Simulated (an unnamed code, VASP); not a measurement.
# MgO in VASP and in the unnamed code

POSCAR

```
MgO
1.0
    0.0000000000      2.0592549491      2.0592549491
    2.0592549491      0.0000000000      2.0592549491
    2.0592549491      2.0592549491      0.0000000000
Mg O
1 1
Direct
    0.0000000000      0.0000000000      0.0000000000
    0.5000000000      0.5000000000      0.5000000000
```

Contents of INCAR.step1:

```
SYSTEM = MgO
  PREC = Accurate
  ENCUT = 920
  ISMEAR = 0
  SIGMA = 0.02
  LREAL = .False.
  LASPH = .True.
  NELM = 120
  NBANDS = 15
  GGA = PE
  ALGO = Normal
  EDIFF = 1E-5
  LWAVE = .True.
  LCHARG = .False.
  GGA_COMPAT = .False.
```

INCAR.step2

```
SYSTEM = MgO
  PREC = Accurate
  ENCUT = 920
  EDIFF = 1E-6
  ISMEAR = 0
  SIGMA = 0.02
  LREAL = .False.
  LASPH = .True.
  NELM = 120
  ALGO = Normal
  ISIF = 2
  LWAVE = .False.
  LCHARG = .True.
  METAGGA = R2SCAN
  LMIXTAU = .True.
  LELF = .True.
  LVHAR = .True.
  NBANDS = 15
  ISTART = 1
  GGA_COMPAT = .False.
```

The input KPOINTS:

```
Automatic mesh
0
Gamma
  10 10 10
  0 0 0
```

Input for the unnamed code:

```yaml
crystal:
  lattice:
    - [0.0, 2.0592549491, 2.0592549491]
    - [2.0592549491, 0.0, 2.0592549491]
    - [2.0592549491, 2.0592549491, 0.0]
  atoms:
    - { symbol: Mg, position: [0.0, 0.0, 0.0] }
    - { symbol: O, position: [0.5, 0.5, 0.5] }
basis:
  ecutwfc: 500
kpoints:
  mp_grid: { grid: [10, 10, 10] }
hamiltonian:
  xc: r2scan
  pseudopotentials: { kind: paw }
scf:
  occupations: { method: gaussian, width: 0.02 }
output:
  forces: true
  stress: true
  eigenvalues: true
```

Alike in both runs: task single point; functional r2SCAN; k mesh 10 × 10 × 10; occupations gaussian, width 0.02 eV; no spin polarisation.

```csv
,VASP,unnamed code
version,VASP 6.6.1,unnamed code
potentials or method,"VASP PAW PBE potentials, release 64 (Mg_sv, O)","scalar-relativistic, plane waves, PAW"
plane-wave cutoff (eV),920,500
valence electrons in the cell,16,16
```

```tsv
	VASP	unnamed code	unnamed code less VASP
gap on the k mesh at the Fermi level (eV)	6.35	6.34	-0.013
least direct gap on the mesh (eV)	6.35	6.34	-0.013
pressure (GPa)	12.3	11.7	-0.59
```

VASP's potentials were made for PBE, not for r2SCAN.

Run times:

- unnamed code: 0.41 s of wall time on 4 threads of an AMD EPYC 9R45 (Zen 5), started by `dft run input.yaml --threads 4 --pin off --max-ram 10240MiB --backend cpu --events-out ev --progress --plain --runs-dir out`.

Each time is that of a single run on a host shared with other jobs, which can slow it. A time includes anything else that the run computed. The unnamed code was a development build. These times show the scale of the cost.
